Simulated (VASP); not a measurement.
The system is SbAs, a slab with vacuum.

```
As Sb
1.0
     4.91292    0.00000    0.00000
     0.00000    3.94480    0.00000
     0.00000    0.00000   28.62406
As Sb
2 2
Cartesian
  0.2381 0.0000 10.6982
  4.6748 0.0000 8.3018
  2.0436 1.9724 10.8759
  2.8693 1.9724 8.1241
```

Base run:

| Property | Result |
| --- | --- |
| Program | VASP 6.6.1 |
| Functional | r2SCAN |
| Potentials or basis | VASP PAW PBE potentials, release 64 (As, Sb) |
| Cutoff | 440 eV |
| k mesh | 6 × 6 × 1 |
| Occupations | gaussian, width 0.01 eV |
| Spin | no spin polarisation |

Its results: band gap on the k mesh 0.87 eV (least direct gap 1.05 eV); largest force 0.064 eV/Å.

The run is repeated on the same cell with these changes: functional from r2SCAN to PBE; cutoff from 440 eV to 400 eV; further incar settings from ALGO = Normal; EDIFF = 1e-06; NBANDS = 18 to ALGO = Normal; EDIFF = 1e-06; NBANDS = 18; NELMDL = -8. What comes out?

Band gap on the k mesh 0.70 eV (least direct gap 0.85 eV); largest force 0.364 eV/Å.

Caveats: spin-orbit coupling is left out, which moves the levels of the heavy elements; the PAW data sets were made with another functional, which shifts forces and pressure a little (at least some runs); semilocal functionals underestimate gaps, and a narrow one can read as zero (at least some runs).

A k mesh can miss the band edges.

Wall-clock times with 4 atoms in the input: PBE single point, 5 min; r2SCAN single point, 16 min. They ran on one MPI rank of Intel Xeon 8259CL. Launch command: `mpirun -np 1 vasp_std > vasp.out`. The times give a sense of scale, and aren't a controlled comparison. The hosts were shared, so the times are rough.
